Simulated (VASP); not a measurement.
Input of a VASP 6.6.1 run:

The input INCAR:

```
SYSTEM = Sc3Al
PREC = Accurate
ENCUT = 520
EDIFF = 1E-7
ISMEAR = 0
SIGMA = 0.1
LREAL = .FALSE.
LASPH = .TRUE.
NELM = 60
ALGO = Normal
ISIF = 2
LWAVE = .FALSE.
LCHARG = .TRUE.
LELF = .TRUE.
LVHAR = .TRUE.
NBANDS = 26
```

Contents of KPOINTS:

```
Automatic mesh
0
G
  10 10 10
  0 0 0
```

Contents of POSCAR:

```
Sc3Al
1.0
    4.3145686223      0.0000000000      0.0000000000
    0.0000000000      4.3145686223      0.0000000000
    0.0000000000      0.0000000000      4.3145686223
Sc Al
3 1
Direct
    0.5000000000      0.0000000000      0.5000000000
    0.0000000000      0.5000000000      0.5000000000
    0.5000000000      0.5000000000      0.0000000000
    0.0000000000      0.0000000000      0.0000000000
```

Potentials or basis: VASP PAW LDA potentials, release 64 (Sc_sv, Al).

The run is started by

```console
$ cat potpaw_LDA.64/Sc_sv/POTCAR potpaw_LDA.64/Al/POTCAR > POTCAR
$ mpirun -np 1 vasp_std > vasp.out
```

**Question.** What does it give for the band gap on the k mesh?

**Answer.** Zero (bands 18 and 19 overlap by 1.23 eV).

**Question.** What does it give for the pressure?

**Answer.** 0.1 GPa.

Time and hardware: the LDA single point behind this (4 atoms in its input) needed 68 s of wall time on one MPI rank of Intel Xeon 8481C. The host was shared with other jobs, which can slow a run.
